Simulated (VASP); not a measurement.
Wanted: the native input for a VASP 6.6.1 run.

| Quantity | Value |
| --- | --- |
| Task | single point |
| Functional | PBE |
| Potentials or basis | VASP PAW PBE potentials, release 64 (Bi_d, Se) |
| Cutoff | 520 eV |
| k mesh | 6 × 6 × 6 |
| Occupations | gaussian, width 0.05 eV |
| Spin | no spin polarisation |
| Dipole correction | no |
| Further INCAR settings | ALGO = Normal; EDIFF = 1e-06; NBANDS = 32 |

The structure of Bi2Se3 lies in POSCAR:

```
Bi2Se3
1.0
    2.0413150769      1.1785538091     10.9557311256
   -2.0413150769      1.1785538091     10.9557311256
    0.0000000000     -2.3571076182     10.9557311256
Bi Se
2 3
Direct
    0.3955941725      0.3955941725      0.3955941725
    0.6044058275      0.6044058275      0.6044058275
    0.0000000000      0.0000000000      0.0000000000
    0.2210304535      0.2210304535      0.2210304535
    0.7789695465      0.7789695465      0.7789695465
```

This cell differs from its parent crystal: strain -0.025 along x and y, +0.050 along z.

These files were run (other wordings do the same):

INCAR

```
SYSTEM = Bi2Se3
PREC = Accurate
ENCUT = 520
EDIFF = 1E-6
ISMEAR = 0
SIGMA = 0.05
LREAL = .False.
LASPH = .True.
NELM = 80
ALGO = Normal
ISIF = 2
LWAVE = .False.
LCHARG = .False.
GGA = PE
NBANDS = 32
```

KPOINTS

```
regular mesh
0
Gamma
  6 6 6
  0 0 0
```

Potentials or basis: VASP PAW PBE potentials, release 64 (Bi_d, Se).

Command:

```console
$ cat potpaw_PBE.64/Bi_d/POTCAR potpaw_PBE.64/Se/POTCAR > POTCAR
$ mpirun -np 1 vasp_std > vasp.out
```

Results of the run:

```
Pressure               : 0.2 GPa
Largest force          : 0.203 eV/Å
Band gap on the k mesh : 0.97 eV
```

Caveat: the cell differs from its parent crystal (strain -0.025 along x and y, +0.050 along z); spin-orbit coupling is left out, which moves the levels of the heavy elements.

Run time: 46 min on 1 thread of Intel Xeon 8259CL, with other jobs on the host, peak memory 1.1 GiB.
